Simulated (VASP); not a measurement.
A run of VASP 6.6.1 is set up as follows.

File POSCAR:

```
Y
1.0
    5.4480017026      0.0000000000      0.0000000000
   -2.7240008513      4.7181078743      0.0000000000
    0.0000000000      0.0000000000      3.3983516050
Y
3
Direct
    0.0000000000      0.0000000000      0.0000000000
    0.3333333333      0.6666666667      0.5000000000
    0.6666666667      0.3333333333      0.5000000000
```

The input INCAR.step1:

```
SYSTEM = Y
  PREC = Accurate
  ENCUT = 550
  ISMEAR = -1
  SIGMA = 0.1
  LREAL = .False.
  LASPH = .True.
  NELM = 120
  NBANDS = 24
  GGA = PE
  ALGO = Normal
  EDIFF = 1E-5
  LWAVE = .True.
  LCHARG = .False.
  GGA_COMPAT = .False.
```

Contents of INCAR.step2:

```
SYSTEM = Y
  PREC = Accurate
  ENCUT = 550
  EDIFF = 1E-6
  ISMEAR = -1
  SIGMA = 0.1
  LREAL = .False.
  LASPH = .True.
  NELM = 120
  ALGO = Normal
  ISIF = 2
  LWAVE = .False.
  LCHARG = .True.
  METAGGA = R2SCAN
  LMIXTAU = .True.
  LELF = .True.
  LVHAR = .True.
  NBANDS = 24
  ISTART = 1
  GGA_COMPAT = .False.
```

KPOINTS

```
regular mesh
0
Gamma
  7 7 10
  0 0 0
```

Potentials or basis: VASP PAW PBE potentials, release 64 (Y_sv).

Launch:

```bash
$ cat potpaw_PBE.64/Y_sv/POTCAR > POTCAR
$ cp INCAR.step1 INCAR
$ mpirun -np 1 vasp_std > vasp.out
$ cp INCAR.step2 INCAR
$ mpirun -np 1 vasp_std > vasp.out
```

Predict the pressure.

6.2 GPa.

Predict the band gap on the k mesh.

zero (an odd number of electrons rules out a gap without spin polarisation).

Stress tensor (GPa, compression positive):
```
6.35 0.00 0.00
0.00 6.35 0.00
0.00 0.00 5.77
```

Caveat: the cell stands under pressure; the PAW data sets were made with another functional, which shifts forces and pressure a little.

The r2SCAN single point behind this (3 atoms in its input) took 14 min of wall time on one MPI rank of virtual AMD Turin. The host was shared with other jobs.
